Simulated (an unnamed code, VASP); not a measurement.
## CdTe: VASP beside the unnamed code

```
Cd Te
1.0
     0.00000    3.20492    3.20492
     3.20492    0.00000    3.20492
     3.20492    3.20492    0.00000
Cd Te
1 1
Cartesian
  0.0000 0.0000 0.0000
  4.8074 4.8074 4.8074
```

Alike in both runs: functional LDA; k mesh 8 × 8 × 8; occupations gaussian, width 0.02 eV; no spin polarisation.

The unnamed code relaxed the structure, and its values are those at the end. VASP's run is a single point on that final structure, the one shown.

|  | VASP | unnamed code |
| --- | --- | --- |
| version | VASP 6.6.1 | unnamed code |
| potentials or method | VASP PAW LDA potentials, release 64 (Cd, Te) | scalar-relativistic, plane waves, PAW |
| plane-wave cutoff (eV) | 500 | 420 |
| valence electrons in the cell | 18 | 36 |

|  | VASP | unnamed code | unnamed code less VASP |
| --- | --- | --- | --- |
| gap on the k mesh at the Fermi level (eV) | 0.65 | 0.61 | -0.042 |
| least direct gap on the mesh (eV) | 0.65 | 0.61 | -0.042 |
| pressure (GPa) | 0.2 | 0.0 | -0.26 |

The unnamed code warns that its potentials were made for another functional, while VASP's fit it. LDA's correlation is that of Perdew and Zunger in VASP and of Perdew and Wang (1992) in the unnamed code. VASP's potentials hold 18 valence electrons a cell and the unnamed code's 36, so a difference there can come from the potentials and not from the codes.

Neither program's run includes spin-orbit coupling.

How long it took:

|  | VASP | unnamed code |
| --- | --- | --- |
| wall time | not given | 7 s |
| run on | 1 core | 4 threads |
| processor | Intel Xeon (Emerald Rapids) | Arm Neoverse V2 |
| launch command | `mpirun -np 1 vasp_std > vasp.out` | `dft run input.yaml --threads 4 --pin off --max-ram 10240MiB --backend cpu --events-out ev --progress --plain --runs-dir out` |

Each run was timed once on a shared host, so it is rough. The unnamed code's time covers its whole relaxation, of 5 steps. The unnamed code was a development build.
